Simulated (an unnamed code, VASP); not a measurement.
## One calculation of C, two programs

File INCAR:

```
  ALGO = Normal
  EDIFF = 1E-6
  ENCUT = 600
  GGA = CA
  GGA_COMPAT = F
  ISIF = 2
  ISMEAR = 0
  LASPH = T
  LCHARG = T
  LELF = T
  LREAL = F
  LVHAR = T
  LWAVE = F
  NBANDS = 11
  NELM = 120
  PREC = Accurate
  SIGMA = 0.15
```

KPOINTS

```
k-points
0
Gamma
  24 24 6
```

The input POSCAR:

```
C
1.0
    2.4561701622      0.0000000000      0.0000000000
   -1.2280850811      2.2866386882      0.0000000000
    0.0000000000      0.0000000000      8.5238033600
C
2
Direct
    0.3333333333      0.6666666667      0.0000000000
    0.6666666667      0.3333333333      0.0000000000
```

Input for the unnamed code:

```yaml
crystal:
  lattice:
    - [2.4561701622, 0.0, 0.0]
    - [-1.2280850811, 2.2866386882, 0.0]
    - [0.0, 0.0, 8.52380336]
  atoms:
    - { symbol: C, position: [0.3333333333, 0.6666666667, 0.0] }
    - { symbol: C, position: [0.6666666667, 0.3333333333, 0.0] }
basis:
  ecutwfc: 420
kpoints:
  mp_grid: { grid: [24, 24, 6] }
hamiltonian:
  xc: lda
scf:
  occupations: { method: gaussian, width: 0.15 }
output:
  forces: true
  stress: true
  eigenvalues: true
```

Change from the starting cell: strain +0.0750 x Voigt [0, 1, 0, 0, 0, 0], atoms carried along.

Alike in both runs: task single point; functional LDA; k mesh 24 × 24 × 6; occupations gaussian, width 0.15 eV; no spin polarisation.

|  | VASP | unnamed code |
| --- | --- | --- |
| version | VASP 6.6.1 | unnamed code |
| potentials or method | VASP PAW LDA potentials, release 64 (C) | scalar-relativistic, plane waves, PAW |
| plane-wave cutoff (eV) | 600 | 420 |
| valence electrons in the cell | 8 | 8 |

```tsv
	VASP	unnamed code	unnamed code less VASP
gap on the k mesh at the Fermi level (eV)	0.59	0.60	+0.001
least direct gap on the mesh (eV)	0.60	0.60	+0.001
rms of the force components (eV/Å)	0.074	0.063	-0.0104
```

LDA's correlation is that of Perdew and Zunger in VASP and of Perdew and Wang (1992) in the unnamed code. Atom by atom the forces differ by 0.010 eV/Å (rms over components).

Run times:

- unnamed code: 25 s of wall time on 1 thread of an Intel Xeon at 2.5 GHz (Skylake/Cascade Lake), started by `dft run input.yaml --threads 1 --pin off --max-ram 2560MiB --backend cpu --events-out ev --progress --plain --runs-dir out`.

Each run was timed once on a host shared with other jobs, which can slow it. A time includes anything else that the run computed. The unnamed code was a development build.
